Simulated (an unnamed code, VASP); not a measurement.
# One calculation of CdF2, two programs

INCAR

```
ALGO = Normal ; EDIFF = 1E-7
ENCUT = 520 ; GGA = PE
GGA_COMPAT = False ; ISIF = 2
ISMEAR = 0 ; LASPH = True
LCHARG = True ; LNONCOLLINEAR = True
LORBIT = 11 ; LORBMOM = True
LREAL = False ; LSORBIT = True
LVHAR = True ; LWAVE = False
MAGMOM = 0 0 0 0 0 0 0 0 0 ; NBANDS = 39
NELM = 150 ; PREC = Accurate
SIGMA = 0.01
```

File KPOINTS:

```
k-points
0
Gamma
  8 8 8
```

The input POSCAR:

```
CdF2
1.0
    0.0000000000      2.6825811146      2.6825811146
    2.6825811146      0.0000000000      2.6825811146
    2.6825811146      2.6825811146      0.0000000000
Cd F
1 2
Direct
    0.0000000000      0.0000000000      0.0000000000
    0.2500000000      0.2500000000      0.2500000000
    0.7500000000      0.7500000000      0.7500000000
```

Input for the unnamed code:

```yaml
crystal:
  lattice:
    - [0.0, 2.6825811146, 2.6825811146]
    - [2.6825811146, 0.0, 2.6825811146]
    - [2.6825811146, 2.6825811146, 0.0]
  atoms:
    - { symbol: Cd, position: [0.0, 0.0, 0.0] }
    - { symbol: F, position: [0.25, 0.25, 0.25] }
    - { symbol: F, position: [0.75, 0.75, 0.75] }
kpoints:
  mp_grid: { grid: [8, 8, 8] }
  band_path:
    path:
      - [0.0, 0.0, 0.0]
      - [0.5, 0.0, 0.5]
      - [0.625, 0.25, 0.625]
      - [0.375, 0.375, 0.75]
      - [0.5, 0.5, 0.5]
      - [0.5, 0.25, 0.75]
    npoints: 1
hamiltonian:
  xc: pbe
scf:
  occupations: { method: fixed }
  n_extra_bands: 8
magnetization:
  noncollinear: true
  spin_orbit: true
output:
  forces: true
  stress: true
  eigenvalues: true
```

Alike in both runs: task single point; functional PBE; k mesh 8 × 8 × 8; non-collinear spin, spin-orbit coupling.

|  | VASP | unnamed code |
| --- | --- | --- |
| version | VASP 6.6.1 | unnamed code |
| potentials or method | VASP PAW PBE potentials, release 64 (Cd, F) | plane waves, PAW |
| plane-wave cutoff (eV) | 520 | 420 |
| occupations | gaussian, width 0.01 eV | fixed |
| valence electrons in the cell | 26 | 34 |

VASP gave:

* pressure (GPa): 7.8

Task: Estimate the unnamed code's values.

Result: Pressure (GPa): 7.0.

VASP's potentials hold 26 valence electrons a cell and the unnamed code's 34, so a difference there can come from the potentials and not from the codes.

Time and hardware:

|  | unnamed code | VASP |
| --- | --- | --- |
| wall time | 11 s | not given |
| run on | 2 threads | 1 core |
| processor | not recorded | Intel Xeon Platinum 8259CL (Skylake/Cascade Lake) |
| launch command | `dft run input.yaml --threads 2 --pin off --max-ram 2211MiB --backend cpu --events-out ev --progress --plain --runs-dir out` | `mpirun -np 1 vasp_ncl > vasp.out` |

Each time is that of a single run on a shared host, so it is rough. A run may also have computed things that aren't shown. The unnamed code was a development build. These times show the scale of the cost.
